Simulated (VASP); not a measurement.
# SiS2 (Ibam) in VASP: notebook

Runs on SiS2. Level: PBE. Tasks: single point.

Everything below comes from runs of VASP 6.6.1. Logs are shortened: lines on timing, memory, paths and dates and some standing lists are left out, and cuts for length are marked.

### 1 The cell of the first run

The structure is orthorhombic, space group Ibam (No. 72). The conventional cell has a = 5.564 Å, b = 9.545 Å, c = 5.552 Å, α = 90.00°, β = 90.00°, γ = 90.00°. Within 2.8 Å of S (site symmetry m) lie 2 Si at 2.13 Å. Within 2.8 Å of Si (site symmetry 222) lie 4 S at 2.13 Å and 2 Si at 2.78 Å.

### 2 Single point, PBE

The input, POSCAR:

```
SiS2
1.0
   -2.7820000000      4.7725000000      2.7760000000
    2.7820000000     -4.7725000000      2.7760000000
    2.7820000000      4.7725000000     -2.7760000000
S Si
4 2
Direct
    0.3818000000      0.7088000000      0.0906000000
    0.6182000000      0.2912000000      0.9094000000
    0.8818000000      0.7912000000      0.6730000000
    0.1182000000      0.2088000000      0.3270000000
    0.2500000000      0.2500000000      0.0000000000
    0.7500000000      0.7500000000      0.0000000000
```

The input, INCAR.step1:

```
SYSTEM = SiS2
ALGO = Normal ; EDIFF = 1E-6
EFERMI = MIDGAP ; ENCUT = 300
GGA = PE ; GGA_COMPAT = .FALSE.
ISMEAR = 0 ; KPAR = 8
LASPH = .TRUE. ; LCHARG = .TRUE.
LREAL = .FALSE. ; LWAVE = .FALSE.
NBANDS = 40 ; NELM = 120
PREC = Accurate ; SIGMA = 0.03
```

The input, KPOINTS.step1:

```
k-points
0
Gamma
  6 6 6
```

The input, INCAR.step2:

```
SYSTEM = SiS2
ALGO = Normal ; EDIFF = 1E-6
EFERMI = MIDGAP ; EMAX = 11.5845
EMIN = -13.4155 ; ENCUT = 300
GGA = PE ; GGA_COMPAT = .FALSE.
ICHARG = 11 ; ISMEAR = -5
KPAR = 8 ; LASPH = .TRUE.
LCHARG = .FALSE. ; LORBIT = 11
LREAL = .FALSE. ; LWAVE = .FALSE.
NBANDS = 40 ; NEDOS = 2001
NELM = 120 ; PREC = Accurate
```

The input, KPOINTS.step2:

```
Automatic mesh
0
Gamma
  9 9 9
  0 0 0
```

Potentials or basis: VASP PAW PBE potentials, release 64 (S, Si).

On the command line:

```console
$ cat potpaw_PBE.64/S/POTCAR potpaw_PBE.64/Si/POTCAR > POTCAR
$ cp INCAR.step1 INCAR
$ cp KPOINTS.step1 KPOINTS
$ mpirun -np 8 vasp_std > vasp.out
$ cp INCAR.step2 INCAR
$ cp KPOINTS.step2 KPOINTS
$ mpirun -np 8 vasp_std > vasp.out
```

OUTCAR:

```text
SYSTEM = SiS2
   EDIFF = 1E-6
   EFERMI = MIDGAP
   EMIN = -13.4155
   ENCUT = 300
   GGA = PE
   ICHARG = 11
   ISMEAR = -5
   LASPH = .TRUE.
   LORBIT = 11
   LREAL = .FALSE.
   NELM = 120
   PREC = Accurate

 Found    125 irreducible k-points:

 Following reciprocal coordinates:
            Coordinates               Weight
  0.000000  0.000000  0.000000      1.000000
  0.111111 -0.000000  0.000000      4.000000
  0.222222 -0.000000  0.000000      4.000000
  0.333333 -0.000000  0.000000      4.000000
  0.444444 -0.000000  0.000000      4.000000
 -0.000000  0.111111  0.000000      4.000000
   k-points           NKPTS =    125   k-points in BZ     NKDIM =    125   number of bands    NBANDS=     40
   number of dos      NEDOS =   2001   number of ions     NIONS =      6
   total plane-waves  NPLWV =  46656
   dimension x,y,z NGX =    36 NGY =   36 NGZ =   36
   dimension x,y,z NGXF=    72 NGYF=   72 NGZF=   72
   ions per type =               4   2
   NGX,Y,Z   is equivalent  to a cutoff of   9.68,  9.68,  9.68 a.u.
   NGXF,Y,Z  is equivalent  to a cutoff of  19.36, 19.36, 19.36 a.u.
 SYSTEM =  SiS2
   PREC   = accura    normal or accurate (medium, high low for compatibility)
   ISTART =      0    job   : 0-new  1-cont  2-samecut
   ICHARG =     11    charge: 1-file 2-atom 10-const
   ISPIN  =      1    spin polarized calculation?
   LNONCOLLINEAR =      F non collinear calculations
   LSORBIT =      F    spin-orbit coupling
   LASPH  =      T    aspherical Exc in radial PAW
   ENCUT  =  300.0 eV  22.05 Ry    4.70 a.u.   8.73  8.73  8.73*2*pi/ulx,y,z
   NELM   =    120;   NELMIN=  2; NELMDL=  0     # of ELM steps
   EDIFF  = 0.1E-05   stopping-criterion for ELM
   LREAL  =      F    real-space projection
   EDIFFG = 0.1E-04   stopping-criterion for IOM
   NSW    =      0    number of steps for IOM
   IBRION =     -1    ionic relax: 0-MD 1-quasi-New 2-CG
   NFREE  =      0    steps in history (QN), initial steepest desc. (CG)
   ISIF   =      2    stress and relaxation
   ISYM   =      2    0-nonsym 1-usesym 2-fastsym
   POTIM  = 0.5000    time-step for ionic-motion
   TEBEG  =    0.0;   TEEND  =   0.0 temperature during run

   SCALEE = 1.0000    scale energy and forces
   PSTRESS=    0.0 pullay stress
   NELECT =      32.0000    total number of electrons
   NUPDOWN=      -1.0000    fix difference up-down
   EMIN   = -13.42;   EMAX   = 11.58  energy-range for DOS
   EFERMI =   0.00;   METHOD = MIDGAP
   ISMEAR =    -5;   SIGMA  =   0.20  broadening in eV -4-tet -1-fermi 0-gaus
   EFERMI_NEDOS =   21; number of points for ismear=-14 and -15
   IALGO  =     38    algorithm
   IMIX   =      4    mixing-type and parameters
     AMIX     =   0.40;   BMIX     =  1.00
     AMIX_MAG =   1.60;   BMIX_MAG =  1.00
  volume/ion in A,a.u.               =      24.57       165.82
  Fermi-wavevector in a.u.,A,eV,Ry     =   0.983854  1.859214 13.170013  0.967969
  Thomas-Fermi vector in A             =   2.115043
   LORBIT       =     11    0 simple, 1 ext, 2 COOP (PROOUT), +10 PAW based schemes
   GGA     = PE    functional components
   LHFCALC =     F    Hartree Fock is set to
   AEXX    =    0.0000 exact exchange contribution
   IVDW    =     0    specifies the selected vdW correction
   LEPSILON=     F    determine dielectric tensor
   LRPA    =     F    only Hartree local field effects (RPA)

   CSHIFT  =0.1000    complex shift for real part using Kramers Kronig

   OMEGAMAX=  -1.0    maximum frequency
 non-spin polarized calculation
 Fermi weights with tetrahedron method with Bloechl corrections
  energy-cutoff  :      300.00
  volume of cell :      147.43
 maximum number of plane-waves:      1752

 number of electron      32.0000003 magnetization

 Free energy of the ion-electron system (eV)
  ---------------------------------------------------
  ext. energy  EPLUGINS =         0.00000000
  ---------------------------------------------------
  free energy    TOTEN  =       -31.26222120 eV

  energy without entropy =      -31.26222120  energy(sigma->0) =      -31.26222120

 E-fermi :   3.5788     XC(G=0):  -8.2615

 val. band max:        2.1767873323   @ k =  -0.3333   0.3333   0.2222
 cond. band min:       4.9808804910   @ k =  -0.4444  -0.4444   0.4444
 fundamental gap:      2.8040931588
 Fermi energy:         3.5788339116

 k-point     1 :       0.0000    0.0000    0.0000
  band No.  band energies     occupation
      1     -12.4655      2.00000
      2     -10.3535      2.00000
      3      -9.7839      2.00000
      4      -9.6342      2.00000
      5      -5.4147      2.00000
      6      -3.7918      2.00000
      7      -2.6275      2.00000
      8      -1.8077      2.00000
      9      -1.6300      2.00000
     10      -0.6932      2.00000
     11      -0.6905      2.00000
     12       0.2177      2.00000
     13       0.5256      2.00000
     14       1.3994      2.00000
     15       1.4773      2.00000
     16       1.6223      2.00000
     17       5.7140      0.00000
     18       6.1626      0.00000
     19       6.1822      0.00000
     20       7.7374      0.00000
     21       8.3566      0.00000
     22       8.5322      0.00000
     23       8.6753      0.00000
     24       9.1200      0.00000
     25       9.3869      0.00000
     26       9.6960      0.00000
     27       9.8171      0.00000
     28      10.5658      0.00000

 k-point     2 :       0.1111   -0.0000    0.0000
  band No.  band energies     occupation
      1     -12.4183      2.00000
      2     -10.4470      2.00000
      3      -9.7884      2.00000
      4      -9.6480      2.00000
      5      -5.3021      2.00000
      6      -3.7656      2.00000
      7      -2.5604      2.00000
      8      -1.9447      2.00000
      9      -1.7445      2.00000
     10      -0.5284      2.00000
     11      -0.4666      2.00000
     12       0.2271      2.00000
     13       0.3270      2.00000
     14       1.3651      2.00000
     15       1.4363      2.00000
     16       1.5633      2.00000
     17       5.8182      0.00000
     18       6.0945      0.00000
     19       6.4231      0.00000
     20       7.5895      0.00000
     21       8.3354      0.00000
     22       8.5107      0.00000
     23       8.5115      0.00000
     24       8.7644      0.00000
     25       9.1067      0.00000
     26       9.9654      0.00000
     27      10.1007      0.00000
     28      10.7533      0.00000

 k-point     3 :       0.2222   -0.0000    0.0000
  band No.  band energies     occupation
      1     -12.2788      2.00000
      2     -10.6973      2.00000
      3      -9.7982      2.00000
      4      -9.6841      2.00000
      5      -4.9941      2.00000
      6      -3.7147      2.00000
      7      -2.4465      2.00000
      8      -2.0805      2.00000
      9      -1.9309      2.00000
     10      -0.3070      2.00000
     11      -0.2018      2.00000
     12      -0.0650      2.00000
     13       0.4073      2.00000
     14       1.2645      2.00000
     15       1.3584      2.00000
     16       1.4551      2.00000
     17       5.8312      0.00000
     18       6.1381      0.00000
     19       6.7570      0.00000
     20       7.3535      0.00000
     21       7.8084      0.00000
     22       8.3639      0.00000
     23       8.5478      0.00000
     24       8.8325      0.00000
     25       9.2781      0.00000
     26       9.8579      0.00000
     27      10.0404      0.00000
     28      10.8058      0.00000

 k-point     4 :       0.3333   -0.0000    0.0000
  band No.  band energies     occupation
      1     -12.0541      2.00000
      2     -11.0387      2.00000
      3      -9.8038      2.00000
      4      -9.7296      2.00000
      5      -4.5673      2.00000
      6      -3.7101      2.00000
      7      -2.4728      2.00000
      8      -2.0860      2.00000
      9      -1.9125      2.00000
     10      -0.8944      2.00000
     11      -0.0623      2.00000
     12       0.1779      2.00000
     13       0.7015      2.00000
     14       1.1060      2.00000
     15       1.2948      2.00000
     16       1.4567      2.00000
     17       5.5287      0.00000
     18       6.3751      0.00000
     19       6.6246      0.00000
     20       7.1948      0.00000
     21       7.8342      0.00000
     22       8.4222      0.00000
     23       8.5229      0.00000
     24       8.7136      0.00000
     25       9.7093      0.00000
     26       9.7406      0.00000
     27       9.9935      0.00000
     28      10.6032      0.00000

 k-point     5 :       0.4444   -0.0000    0.0000
  band No.  band energies     occupation
      1     -11.7568      2.00000
      2     -11.4077      2.00000
      3      -9.7960      2.00000
      4      -9.7702      2.00000
      5      -4.1355      2.00000
      6      -3.8328      2.00000
      7      -2.4393      2.00000
      8      -2.2662      2.00000
      9      -1.6481      2.00000
     10      -1.3585      2.00000
     11       0.0572      2.00000
     12       0.1668      2.00000
     13       0.9107      2.00000
     14       0.9822      2.00000
     15       1.3617      2.00000
     16       1.4832      2.00000
     17       5.4951      0.00000
     18       5.8267      0.00000
     19       7.0586      0.00000
     20       7.1406      0.00000
     21       7.9060      0.00000
     22       8.2288      0.00000
     23       8.4470      0.00000
     24       8.5104      0.00000
     25       9.8887      0.00000
     26      10.0163      0.00000
     27      10.4741      0.00000
     28      10.5426      0.00000

 k-point     6 :      -0.0000    0.1111    0.0000
  band No.  band energies     occupation
      1     -12.4123      2.00000
      2     -10.4457      2.00000
      3      -9.8018      2.00000
      4      -9.6479      2.00000
      5      -5.2979      2.00000
      6      -3.7524      2.00000
      7      -2.5820      2.00000
      8      -1.9450      2.00000
      9      -1.7708      2.00000
     10      -0.5295      2.00000
     11      -0.4938      2.00000
     12       0.2736      2.00000
     13       0.3693      2.00000
     14       1.2929      2.00000
     15       1.4091      2.00000
     16       1.6276      2.00000
     17       5.8195      0.00000
     18       6.2373      0.00000
     19       6.4678      0.00000
     20       7.5949      0.00000
     21       8.3757      0.00000
     22       8.4442      0.00000
     23       8.6172      0.00000
     24       8.7080      0.00000
     25       9.0738      0.00000
     26       9.9892      0.00000
     27      10.0570      0.00000
     28      10.8330      0.00000

 [... further k-points ...]

 [bands above 28 left out]

------------------------ aborting loop because EDIFF is reached ----------------------------------------

  FORCE on cell =-STRESS in cart. coord.  units (eV):
  Direction    XX          YY          ZZ          XY          YZ          ZX
  --------------------------------------------------------------------------------------
  -------------------------------------------------------------------------------------
  Total        1.8686478      1.8619312      1.4897128     -0.0000000      0.0000000      0.0000000
  in kB       20.3074564     20.2344638     16.1893945     -0.0000000      0.0000000      0.0000000
  external PRESSURE =      18.9104382 kB  Pullay stress =       0.0000000 kB

 VOLUME and BASIS-vectors are now :
 -----------------------------------------------------------------------------
  energy-cutoff  :      300.00
  volume of cell :      147.43
      direct lattice vectors                 reciprocal lattice vectors
    -2.782000000  4.772500000  2.776000000     0.000000000  0.104766894  0.180115274
     2.782000000 -4.772500000  2.776000000     0.179726815  0.000000000  0.180115274
     2.782000000  4.772500000 -2.776000000     0.179726815  0.104766894  0.000000000

 POSITION                                       TOTAL-FORCE (eV/Angst)
 -----------------------------------------------------------------------------------
      1.16176     -1.12822      2.77600         0.192522     -0.173512      0.000000
      1.62024      5.90072      0.00000        -0.192522      0.173512     -0.000000
      1.62024      3.64428      2.77600        -0.192522     -0.173512      0.000000
      1.16176      1.12822      0.00000         0.192522      0.173512     -0.000000
      0.00000      0.00000      1.38800         0.000000      0.000000     -0.000000
      0.00000      0.00000      4.16400         0.000000      0.000000     -0.000000
 -----------------------------------------------------------------------------------
    total drift:                               -0.000000     -0.000000      0.000000

  FREE ENERGIE OF THE ION-ELECTRON SYSTEM (eV)
  ---------------------------------------------------
  free  energy   TOTEN  =       -31.2622211981 eV

  energy  without entropy=      -31.2622211981  energy(sigma->0) =      -31.26222120

 total charge

# of ion       s       p       d       tot
------------------------------------------
    1        1.352   2.421   0.000   3.773
    2        1.352   2.421   0.000   3.773
    3        1.352   2.421   0.000   3.773
    4        1.352   2.421   0.000   3.773
    5        0.704   0.876   0.000   1.580
    6        0.704   0.876   0.000   1.580
--------------------------------------------------
tot          6.816  11.435   0.000  18.251
```

It took 81 s on 8 MPI ranks of Intel Xeon Platinum 8259CL at 2.50GHz (Skylake/Cascade Lake), shared host; peak memory 0.34 GiB.

What came out:

| Quantity | Value |
| --- | --- |
| Band gap on the k mesh | 2.80 eV (least direct gap 3.13 eV) |
| Valence electrons inside the program's atomic spheres | S 3.77; Si 1.58 |

Caveat: the cutoff is under 1.25 times the usual one of these potentials, so pressure, stress and relaxed cells hold a basis-set (Pulay) error; an odd mesh through Γ misses points on the zone boundary, where band edges can lie.

(Part 1 of 2 ends here.)
